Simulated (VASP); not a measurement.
# In3SbTe2 (Immm) in VASP: further runs

Runs on In3SbTe2. Level: PBE. Tasks: single point.

Everything below comes from runs of VASP 6.6.1. Logs are shortened: lines on timing, memory, paths and dates and some standing lists are left out, and cuts for length are marked.

## Step 1: The cell of the first run

The structure is orthorhombic, space group Immm (No. 71). The conventional cell has a = 4.533 Å, b = 6.334 Å, c = 13.197 Å, α = 90.00°, β = 90.00°, γ = 90.00°. Within 4.6 Å of Te (site symmetry mm2) lie 6 In at 3.17 to 3.20 Å and 5 Sb at 4.34 to 4.50 Å and 7 Te at 4.41 to 4.53 Å. Sb (site symmetry mmm) has 6 In at 3.11 to 3.17 Å within 4.1 Å. Within 4.6 Å of In (site symmetry mm2) lie 2 Sb at 3.11 Å and 4 Te at 3.17 Å and 12 In at 4.25 to 4.55 Å. Within 4.2 Å of In (site symmetry mmm) lie 2 Sb at 3.17 Å and 4 Te at 3.20 Å.

## Step 2: Single point, PBE

Contents of INCAR:

```
SYSTEM = In3SbTe2
PREC = Accurate
ENCUT = 520
EDIFF = 1E-7
ISMEAR = -1
SIGMA = 0.05
LREAL = .False.
LASPH = .True.
NELM = 60
ALGO = Normal
ISIF = 2
LWAVE = .False.
LCHARG = .False.
GGA = PE
NBANDS = 37
```

Contents of KPOINTS:

```
Automatic mesh
0
Gamma
  7 7 7
  0 0 0
```

Contents of POSCAR:

```
In3SbTe2
1.0
   -2.2663109414      3.1671575727      6.5984964599
    2.2663109414     -3.1671575727      6.5984964599
    2.2663109414      3.1671575727     -6.5984964599
Te Sb In
2 1 3
Direct
    0.8287300000      0.3287300000      0.5000000000
    0.1712700000      0.6712700000      0.5000000000
    0.5000000000      0.0000000000      0.5000000000
    0.3390380000      0.3390380000      0.0000000000
    0.6609620000      0.6609620000      0.0000000000
    0.0000000000      0.0000000000      0.0000000000
```

Potentials or basis: VASP PAW PBE potentials, release 64 (Te, Sb, In_d).

Started as:

```console
$ cat potpaw_PBE.64/Te/POTCAR potpaw_PBE.64/Sb/POTCAR potpaw_PBE.64/In_d/POTCAR > POTCAR
$ mpirun -np 1 vasp_std > vasp.out
```

OUTCAR:

```text
SYSTEM = In3SbTe2
   PREC = Accurate
   ENCUT = 520
   EDIFF = 1E-7
   ISMEAR = -1
   LREAL = .False.
   LASPH = .True.
   NELM = 60
   ISIF = 2
   GGA = PE

 ion  position               nearest neighbor table
   1  0.829  0.329  0.500-   5 3.17   5 3.17   4 3.17   4 3.17   6 3.20   6 3.20
   2  0.171  0.671  0.500-   4 3.17   4 3.17   5 3.17   5 3.17   6 3.20   6 3.20
   3  0.500  0.000  0.500-   5 3.11   4 3.11   5 3.11   4 3.11   6 3.17   6 3.17
   4  0.339  0.339  0.000-   3 3.11   3 3.11   2 3.17   2 3.17   1 3.17   1 3.17
   5  0.661  0.661  0.000-   3 3.11   3 3.11   1 3.17   1 3.17   2 3.17   2 3.17
   6  0.000  0.000  0.000-   3 3.17   3 3.17   2 3.20   2 3.20   1 3.20   1 3.20

  LATTYP: Found a body centered orthorhombic cell.
 ALAT       =     4.5326218828
 B/A-ratio  =     1.3974947192
 C/A-ratio  =     2.9115583124

  Lattice vectors:

 A1 = (  -2.2663109414,   3.1671575727,   6.5984964599)
 A2 = (   2.2663109414,  -3.1671575727,   6.5984964599)
 A3 = (   2.2663109414,   3.1671575727,  -6.5984964599)

Analysis of symmetry for initial positions (statically):
=====================================================================
 Subroutine PRICEL returns:
 Original cell was already a primitive cell.

 Routine SETGRP: Setting up the symmetry group for a
 body centered orthorhombic supercell.

 Subroutine GETGRP returns: Found  8 space group operations
 (whereof  8 operations were pure point group operations)
 out of a pool of  8 trial point group operations.

The static configuration has the point symmetry D_2h.

Analysis of symmetry for dynamics (positions and initial velocities):
=====================================================================
 Subroutine PRICEL returns:
 Original cell was already a primitive cell.

 Routine SETGRP: Setting up the symmetry group for a
 body centered orthorhombic supercell.

 Subroutine GETGRP returns: Found  8 space group operations
 (whereof  8 operations were pure point group operations)
 out of a pool of  8 trial point group operations.

The dynamic configuration has the point symmetry D_2h.

 Subroutine INISYM returns: Found  8 space group operations
 (whereof  8 operations are pure point group operations),
 and found     1 'primitive' translations

----------------------------------------------------------------------------------------

                                     Primitive cell

  volume of cell :     189.4498

  direct lattice vectors                    reciprocal lattice vectors
    -2.266310941  3.167157573  6.598496460     0.000000000  0.157870263  0.075774838
     2.266310941 -3.167157573  6.598496460     0.220622859  0.000000000  0.075774838
     2.266310941  3.167157573 -6.598496460     0.220622859  0.157870263  0.000000000

  length of vectors
     7.662062901  7.662062901  7.662062901     0.175113809  0.233272956  0.271288529

  position of ions in fractional coordinates (direct lattice)
     0.828730000  0.328730000  0.500000000
     0.171270000  0.671270000  0.500000000
     0.500000000  0.000000000  0.500000000
     0.339038000  0.339038000  0.000000000
     0.660962000  0.660962000  0.000000000
     0.000000000  0.000000000  0.000000000

  ion indices of the primitive-cell ions
   primitive index   ion index
                 1           1
                 2           2
                 3           3
                 4           4
                 5           5
                 6           6

----------------------------------------------------------------------------------------

 KPOINTS: Automatic mesh

Automatic generation of k-mesh.
 Grid dimensions read from file:
 generate k-points for:    7    7    7

 Generating k-lattice:

  Cartesian coordinates                     Fractional coordinates (reciprocal lattice)
     0.000000000  0.022552895  0.010824977     0.142857143  0.000000000  0.000000000
     0.031517551  0.000000000  0.010824977    -0.000000000  0.142857143  0.000000000
     0.031517551  0.022552895  0.000000000    -0.000000000  0.000000000  0.142857143

  Length of vectors
     0.025016258  0.033324708  0.038755504

  Shift w.r.t. Gamma in fractional coordinates (k-lattice)
     0.000000000  0.000000000  0.000000000

 Subroutine IBZKPT returns following result:
 ===========================================

 Found     64 irreducible k-points:

 Following reciprocal coordinates:
            Coordinates               Weight
  0.000000  0.000000  0.000000      1.000000
  0.142857  0.000000 -0.000000      4.000000
  0.285714  0.000000  0.000000      4.000000
  0.428571  0.000000 -0.000000      4.000000
 -0.000000  0.142857  0.000000      4.000000
  0.142857  0.142857  0.000000      8.000000
[... 16 lines left out ...]
 -0.428571  0.428571  0.000000      4.000000
 -0.285714  0.428571  0.000000      8.000000
 [... further k-points ...]
   k-points           NKPTS =     64   k-points in BZ     NKDIM =     64   number of bands    NBANDS=     37
   number of dos      NEDOS =    301   number of ions     NIONS =      6
   total plane-waves  NPLWV = 216000
   dimension x,y,z NGX =    60 NGY =   60 NGZ =   60
   dimension x,y,z NGXF=   120 NGYF=  120 NGZF=  120
   ions per type =               2   1   3
   NGX,Y,Z   is equivalent  to a cutoff of  13.02, 13.02, 13.02 a.u.
   NGXF,Y,Z  is equivalent  to a cutoff of  26.04, 26.04, 26.04 a.u.
 SYSTEM =  In3SbTe2
   PREC   = accura    normal or accurate (medium, high low for compatibility)
   ISTART =      0    job   : 0-new  1-cont  2-samecut
   ICHARG =      2    charge: 1-file 2-atom 10-const
   ISPIN  =      1    spin polarized calculation?
   LNONCOLLINEAR =      F non collinear calculations
   LSORBIT =      F    spin-orbit coupling
   LASPH  =      T    aspherical Exc in radial PAW
   ENCUT  =  520.0 eV  38.22 Ry    6.18 a.u.  14.25 14.25 14.25*2*pi/ulx,y,z
   NELM   =     60;   NELMIN=  2; NELMDL= -5     # of ELM steps
   EDIFF  = 0.1E-06   stopping-criterion for ELM
   LREAL  =      F    real-space projection
   EDIFFG = 0.1E-05   stopping-criterion for IOM
   NSW    =      0    number of steps for IOM
   IBRION =     -1    ionic relax: 0-MD 1-quasi-New 2-CG
   NFREE  =      0    steps in history (QN), initial steepest desc. (CG)
   ISIF   =      2    stress and relaxation
   ISYM   =      2    0-nonsym 1-usesym 2-fastsym
   POTIM  = 0.5000    time-step for ionic-motion
   TEBEG  =    0.0;   TEEND  =   0.0 temperature during run
   PSTRESS=    0.0 pullay stress
   NELECT =      56.0000    total number of electrons
   NUPDOWN=      -1.0000    fix difference up-down
   EMIN   =  10.00;   EMAX   =-10.00  energy-range for DOS
   EFERMI =   0.00;   METHOD = LEGACY
   ISMEAR =    -1;   SIGMA  =   0.05  broadening in eV -4-tet -1-fermi 0-gaus
   EFERMI_NEDOS =   21; number of points for ismear=-14 and -15
   IALGO  =     38    algorithm
   IMIX   =      4    mixing-type and parameters
     AMIX     =   0.40;   BMIX     =  1.00
     AMIX_MAG =   1.60;   BMIX_MAG =  1.00
  volume/ion in A,a.u.               =      31.57       213.08
  Fermi-wavevector in a.u.,A,eV,Ry     =   1.090535  2.060812 16.180943  1.189266
  Thomas-Fermi vector in A             =   2.226761
   LORBIT       =      0    0 simple, 1 ext, 2 COOP (PROOUT), +10 PAW based schemes
   GGA     = PE    functional components
   LHFCALC =     F    Hartree Fock is set to
   AEXX    =    0.0000 exact exchange contribution
   IVDW    =     0    specifies the selected vdW correction
   LEPSILON=     F    determine dielectric tensor
   LRPA    =     F    only Hartree local field effects (RPA)
 non-spin polarized calculation
  energy-cutoff  :      520.00
  volume of cell :      189.45
 maximum number of plane-waves:      5134
 NGX is ok and might be reduce to    60

 number of electron      56.0000001 magnetization

 Free energy of the ion-electron system (eV)
  ---------------------------------------------------
  ext. energy  EPLUGINS =         0.00000000
  ---------------------------------------------------
  free energy    TOTEN  =       -19.33623311 eV

  energy without entropy =      -19.31865212  energy(sigma->0) =      -19.32744261

 E-fermi :   5.8819     XC(G=0):  -9.3246

 val. band max:        5.8776325463   @ k =  -0.0000   0.1429   0.0000
 cond. band min:       5.9075328912   @ k =   0.2857   0.1429   0.0000
 fundamental gap:      0.0299003449
 Fermi energy:         5.8818924151

 k-point     1 :       0.0000    0.0000    0.0000
  band No.  band energies     occupation
      1      -8.7229      2.00000
      2      -8.6855      2.00000
      3      -8.6523      2.00000
      4      -8.6421      2.00000
      5      -8.6286      2.00000
      6      -8.6224      2.00000
[... 29 lines left out ...]
     36      11.3380      0.00000
     37      11.3847      0.00000

 k-point     2 :       0.1429    0.0000   -0.0000
  band No.  band energies     occupation
      1      -8.7190      2.00000
      2      -8.6816      2.00000
      3      -8.6538      2.00000
      4      -8.6416      2.00000
      5      -8.6286      2.00000
      6      -8.6230      2.00000
[... 29 lines left out ...]
     36      11.0256      0.00000
     37      11.1107      0.00000

 k-point     3 :       0.2857    0.0000    0.0000
  band No.  band energies     occupation
      1      -8.7078      2.00000
      2      -8.6757      2.00000
      3      -8.6569      2.00000
      4      -8.6408      2.00000
      5      -8.6294      2.00000
      6      -8.6246      2.00000
[... 29 lines left out ...]
     36      10.4692      0.00000
     37      10.5796      0.00000
[... 761 lines left out ...]
 k-point    23 :      -0.4286    0.4286    0.0000
  band No.  band energies     occupation
      1      -8.7042      2.00000
      2      -8.6914      2.00000
      3      -8.6718      2.00000
      4      -8.6596      2.00000
      5      -8.6351      2.00000
      6      -8.6268      2.00000
[... 29 lines left out ...]
     36      10.9248      0.00000
     37      11.0422      0.00000

 k-point    24 :      -0.2857    0.4286    0.0000
  band No.  band energies     occupation
      1      -8.7169      2.00000
      2      -8.7050      2.00000
      3      -8.6680      2.00000
      4      -8.6557      2.00000
      5      -8.6305      2.00000
      6      -8.6298      2.00000
[... 29 lines left out ...]
     36      10.3602      0.00000
     37      10.7816      0.00000

 [... further k-points ...]

------------------------ aborting loop because EDIFF is reached ----------------------------------------

  FORCE on cell =-STRESS in cart. coord.  units (eV):
  Direction    XX          YY          ZZ          XY          YZ          ZX
  --------------------------------------------------------------------------------------
  -------------------------------------------------------------------------------------
  Total       -2.6574965     -2.2358601     -1.2434790     -0.0000000      0.0000000      0.0000000
  in kB      -22.4744531    -18.9086737    -10.5161041     -0.0000000      0.0000000      0.0000000
  external PRESSURE =     -17.2997436 kB  Pullay stress =       0.0000000 kB

 VOLUME and BASIS-vectors are now :
 -----------------------------------------------------------------------------
  energy-cutoff  :      520.00
  volume of cell :      189.45
      direct lattice vectors                 reciprocal lattice vectors
    -2.266310941  3.167157573  6.598496460     0.000000000  0.157870263  0.075774838
     2.266310941 -3.167157573  6.598496460     0.220622859  0.000000000  0.075774838
     2.266310941  3.167157573 -6.598496460     0.220622859  0.157870263  0.000000000

 POSITION                                       TOTAL-FORCE (eV/Angst)
 -----------------------------------------------------------------------------------
     -0.00000      3.16716      4.33825         0.000000      0.000000     -0.013550
      2.26631      0.00000      2.26025        -0.000000     -0.000000      0.013550
      0.00000      3.16716      0.00000        -0.000000      0.000000      0.000000
      0.00000      0.00000      4.47428        -0.000000      0.000000      0.095516
      0.00000      0.00000      8.72271         0.000000     -0.000000     -0.095516
      0.00000      0.00000      0.00000        -0.000000      0.000000      0.000000
 -----------------------------------------------------------------------------------
    total drift:                                0.000000      0.000000     -0.000000

  FREE ENERGIE OF THE ION-ELECTRON SYSTEM (eV)
  ---------------------------------------------------
  free  energy   TOTEN  =       -19.3362331066 eV

  energy  without entropy=      -19.3186521218  energy(sigma->0) =      -19.32744261
```

Wall time 16 min (1 thread of Intel Xeon Platinum 8259CL at 2.50GHz (Skylake/Cascade Lake), shared host); peak memory 0.72 GiB.

Results:

| Quantity | Value |
| --- | --- |
| Free energy | -19.3362 eV |
| Pressure | -1.7 GPa |
| Largest force | 0.096 eV/Å |
| Band gap on the k mesh | zero (bands 28 and 29 overlap by 1.78 eV) |

Forces on the atoms (eV/Å):
```
Te   0.000  0.000 -0.014
Te   0.000  0.000  0.014
Sb   0.000  0.000  0.000
In   0.000  0.000  0.096
In   0.000  0.000 -0.096
In   0.000  0.000  0.000
```

Levels at points of the mesh, in eV from the Fermi level:
```
           k point  band 25  band 26  band 27  band 28  band 29  band 30  band 31  band 32
(0.00, 0.00, 0.00)    -1.66    -0.97    -0.85    -0.85    -0.62    -0.15     3.88     3.91
```

Caveat: spin-orbit coupling is left out, which moves the levels of the heavy elements.

## Step 3: Single point, PBE

This run uses another cell than the first one, of 32.18 Å³/atom.

Contents of INCAR:

```
SYSTEM = In3SbTe2
PREC = Accurate
ENCUT = 520
EDIFF = 1E-6
ISMEAR = -1
SIGMA = 0.05
LREAL = .False.
LASPH = .True.
NELM = 60
ALGO = Normal
ISIF = 2
LWAVE = .False.
LCHARG = .True.
GGA = PE
LELF = .True.
LVHAR = .True.
NBANDS = 37
```

Contents of KPOINTS:

```
regular mesh
0
Gamma
  7 7 7
  0 0 0
```

POSCAR, as its differences from that of step 2:

```diff
@@ -2,5 +2,5 @@
 1.0
-   -2.2663109414      3.1671575727      6.5984964599
-    2.2663109414     -3.1671575727      6.5984964599
-    2.2663109414      3.1671575727     -6.5984964599
+   -2.2807464322      3.1873310948      6.6405262330
+    2.2807464322     -3.1873310948      6.6405262330
+    2.2807464322      3.1873310948     -6.6405262330
 Te Sb In
```

Potentials or basis: VASP PAW PBE potentials, release 64 (Te, Sb, In_d).

Started as:

```console
$ cat potpaw_PBE.64/Te/POTCAR potpaw_PBE.64/Sb/POTCAR potpaw_PBE.64/In_d/POTCAR > POTCAR
$ mpirun -np 1 vasp_std > vasp.out
```

It took 14 min on 1 thread of Intel Xeon Platinum 8259CL at 2.50GHz (Skylake/Cascade Lake), shared host; peak memory 0.77 GiB.

The run converged. Its results:

```yaml
Free_energy: -19.2905 eV
Pressure: -2.3 GPa
Largest_force: 0.090 eV/Å
Band_gap_on_the_k_mesh: zero (bands 28 and 29 overlap by 1.73 eV)
```

Forces on the atoms (eV/Å):
```
Te   0.000  0.000 -0.024
Te   0.000  0.000  0.024
Sb   0.000  0.000  0.000
In   0.000  0.000  0.090
In   0.000  0.000 -0.090
In   0.000  0.000  0.000
```

Stress tensor (GPa, compression positive):
```
-2.86  0.00  0.00
 0.00 -2.48  0.00
 0.00  0.00 -1.69
```

Levels at points of the mesh, in eV from the Fermi level:
```tsv
k point	band 24	band 25	band 26	band 27	band 28	band 29	band 30	band 31	band 32	band 33
(0.00, 0.00, 0.00)	-2.01	-1.60	-0.94	-0.82	-0.82	-0.62	-0.13	3.83	3.88	4.09
```

Caveat: spin-orbit coupling is left out, which moves the levels of the heavy elements.

The gap in the log of VASP goes by the Fermi energy; the results here count the filled bands.